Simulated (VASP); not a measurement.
MnO2: single point with PBE+U

MnO2:

```
CELL_PARAMETERS angstrom
4.39830 0.00000 0.00000
0.00000 4.39830 0.00000
0.00000 0.00000 2.87300
ATOMIC_POSITIONS crystal
Mn 0.00000 0.00000 0.00000
Mn 0.50000 0.50000 0.50000
O 0.30515 0.30515 0.00000
O 0.19485 0.80515 0.50000
O 0.69485 0.69485 0.00000
O 0.80515 0.19485 0.50000
```

```json
{
  "Program": "VASP 6.6.1",
  "Task": "single point",
  "Functional": "PBE",
  "Potentials or basis": "VASP PAW PBE potentials, release 64 (Mn_sv, O)",
  "Cutoff": "700 eV",
  "k mesh": "5 × 5 × 7",
  "Occupations": "gaussian, width 0.1 eV",
  "Spin": "collinear spin",
  "Starting moments": "[0.14, 0.14, 0.0, 0.0, 0.0, 0.0] μB",
  "Hubbard terms": "Mn d U = 6.3 eV",
  "Dipole correction": "no",
  "Further INCAR settings": "ALGO = Normal; EDIFF = 1e-06; NBANDS = 40"
}
```

```yaml
Pressure: 12.4 GPa
Largest_force: 0.121 eV/Å
Band_gap_on_the_k_mesh: zero (filled and empty bands overlap)
Net_moment: 6.02 μB per cell
Site_moments: Mn +3.11; O -0.09 μB
Valence_electrons_inside_the_program's_atomic_spheres: Mn 12.69; O 5.07
```

Forces in eV/Å, atoms in the order of the input:
```
Mn   0.000  0.000  0.000
Mn   0.000  0.000  0.000
O   -0.086 -0.086  0.000
O    0.086 -0.086  0.000
O    0.086  0.086  0.000
O   -0.086  0.086  0.000
```

Stress tensor (GPa, compression positive):
```
10.56  0.00  0.00
 0.00 10.56  0.00
 0.00  0.00 15.95
```

Levels at points of the mesh, in eV from the Fermi level:
Spin up:
```tsv
k point	band 26	band 27	band 28	band 29	band 30	band 31	band 32	band 33	band 34	band 35
(0.00, 0.00, 0.00)	-1.78	-1.11	-0.56	-0.56	-0.41	0.01	2.89	2.89	3.36	8.02
```
Spin down:
| k point | band 20 | band 21 | band 22 | band 23 | band 24 | band 25 | band 26 | band 27 | band 28 | band 29 |
| --- | --- | --- | --- | --- | --- | --- | --- | --- | --- | --- |
| (0.00, 0.00, 0.00) | -3.18 | -1.38 | -0.62 | -0.62 | 0.10 | 2.36 | 2.47 | 2.81 | 2.81 | 3.02 |

Eigenvalues of the final occupation matrices:
```
    site  spin  trace               eigenvalues
site 1 d     1   3.74  0.44 0.46 0.94 0.95 0.95
site 1 d     2   0.65  0.04 0.07 0.08 0.21 0.24
site 2 d     1   3.74  0.44 0.46 0.94 0.95 0.95
site 2 d     2   0.65  0.04 0.07 0.08 0.21 0.24
```

It took 4.8 min on 1 thread of Intel(R) Xeon(R) Platinum 8259CL CPU @ 2.50GHz (Skylake/Cascade Lake), with other jobs on the host, peak memory 0.3 GiB.

Caveat: the stress differs along the axes, from 11 to 16 GPa.
